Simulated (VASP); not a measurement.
Here is a VASP 6.6.1 calculation.

Contents of INCAR:

```
SYSTEM = TaS2
  PREC = Accurate
  ENCUT = 400
  EDIFF = 1E-6
  ISMEAR = 0
  SIGMA = 0.04
  LREAL = .False.
  LASPH = .True.
  NELM = 120
  ALGO = Normal
  ISIF = 2
  LWAVE = .False.
  LCHARG = .False.
  LDIPOL = .True.
  IDIPOL = 3
  DIPOL = 0.5 0.5 0.364
  GGA = RE
  IVDW = 12
  NBANDS = 18
  GGA_COMPAT = .False.
  NELMDL = -8
```

KPOINTS

```
regular mesh
0
Gamma
  12 12 1
  0 0 0
```

POSCAR

```
TaS2
1.0
    3.2946163372      0.0000000000      0.0000000000
   -1.6473081686      2.8532214437      0.0000000000
    0.0000000000      0.0000000000     25.9200000000
S Ta
2 1
Direct
    0.6666666667      0.3333333333      0.3035800702
    0.6666666667      0.3333333333      0.4247905777
    0.3333333333      0.6666666667      0.3644217562
```

Potentials or basis: VASP PAW PBE potentials, release 64 (S, Ta_pv).

Launch:

```sh
$ cat potpaw_PBE.64/S/POTCAR potpaw_PBE.64/Ta_pv/POTCAR > POTCAR
$ mpirun -np 1 vasp_std > vasp.out
```

**Question.** What does it give for the band gap on the k mesh?

**Answer.** Zero (an odd number of electrons rules out a gap without spin polarisation).

**Question.** What does it give for the largest force?

**Answer.** 0.152 eV/Å.

Forces in eV/Å, atoms in the order of the input:
```
S    0.000  0.000 -0.001
S    0.000  0.000  0.152
Ta   0.000  0.000 -0.150
```

Caveat: the PAW data sets were made with another functional, which shifts forces and pressure a little; spin-orbit coupling is left out, which moves the levels of the heavy elements; an odd number of electrons without spin polarisation forces a metal; a magnetic or distorted state may lie lower.

The revPBE+D3(BJ) single point behind this (3 atoms in its input) needed 2.1 min on one MPI rank of Intel Xeon (Emerald Rapids). The host was shared with other jobs.
